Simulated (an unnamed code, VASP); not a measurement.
# One calculation of BN, two programs

File INCAR:

```
SYSTEM = BN
PREC = Accurate ; ENCUT = 600
EDIFF = 1E-6 ; ISMEAR = 0
SIGMA = 0.05 ; LREAL = .False.
LASPH = .True. ; NELM = 120
ALGO = Normal ; ISIF = 2
LWAVE = .False. ; LCHARG = .True.
GGA = PE ; LELF = .True.
LVHAR = .True. ; NBANDS = 26
GGA_COMPAT = .False.
```

File KPOINTS:

```
regular mesh
0
Gamma
  10 10 2
  0 0 0
```

Contents of POSCAR:

```
BN
1.0
   -2.5116193520      0.0000000000      0.0000000000
   -1.2558096760     -2.1751261634      0.0000000000
   -0.4186032253     -0.3625210272     16.8407423124
B N
4 4
Direct
    0.2604166667      0.1875000000      0.8750000000
    0.3020833333      0.2708333333      0.3750000000
    0.6562500000      0.6458333333      0.1250000000
    0.6145833333      0.5625000000      0.6250000000
    0.3229166667      0.3125000000      0.1250000000
    0.2812500000      0.2291666667      0.6250000000
    0.5937500000      0.5208333333      0.8750000000
    0.6354166667      0.6041666667      0.3750000000
```

Input for the unnamed code:

```yaml
crystal:
  lattice:
    - [-2.511619352, 0.0, 0.0]
    - [-1.255809676, -2.1751261634, 0.0]
    - [-0.4186032253, -0.3625210272, 16.8407423124]
  atoms:
    - { symbol: B, position: [0.2604166667, 0.1875, 0.875] }
    - { symbol: B, position: [0.3020833333, 0.2708333333, 0.375] }
    - { symbol: B, position: [0.65625, 0.6458333333, 0.125] }
    - { symbol: B, position: [0.6145833333, 0.5625, 0.625] }
    - { symbol: "N", position: [0.3229166667, 0.3125, 0.125] }
    - { symbol: "N", position: [0.28125, 0.2291666667, 0.625] }
    - { symbol: "N", position: [0.59375, 0.5208333333, 0.875] }
    - { symbol: "N", position: [0.6354166667, 0.6041666667, 0.375] }
basis:
  ecutwfc: 520.0
kpoints:
  mp_grid: { grid: [10, 10, 2] }
hamiltonian:
  xc: pbe
  pseudopotentials: { kind: paw, paw: { folder: soft_1 } }
scf:
  occupations: { method: gaussian, width: 0.05 }
output:
  forces: true
  stress: true
  eigenvalues: true
```

Alike in both runs: task single point; functional PBE; k mesh 10 × 10 × 2; occupations gaussian, width 0.05 eV; no spin polarisation.

|  | VASP | unnamed code |
| --- | --- | --- |
| version | VASP 6.6.1 | unnamed code |
| potentials or method | VASP PAW PBE potentials, release 64 (B, N) | scalar-relativistic, plane waves, PAW |
| plane-wave cutoff (eV) | 600 | 520 |
| valence electrons in the cell | 32 | 32 |

|  | VASP | unnamed code | unnamed code less VASP |
| --- | --- | --- | --- |
| gap on the k mesh at the Fermi level (eV) | 4.49 | 4.49 | +0.001 |
| least direct gap on the mesh (eV) | 4.86 | 4.86 | -0.001 |
| pressure (GPa) | 0.0 | 0.0 | -0.04 |
| traceless stress, the component that is largest in VASP (GPa) | -0.21 | 0.04 | +0.255 |

Time and hardware:

- unnamed code: 20 s of wall time on 2 threads of an Arm Neoverse N1, started by `dft run input.yaml --threads 2 --pin off --max-ram 4096MiB --backend cpu --events-out ev --progress --plain --runs-dir out`.

Each run was timed once on a host shared with other jobs, which can slow it. A time includes anything else that the run computed. The unnamed code was a development build.
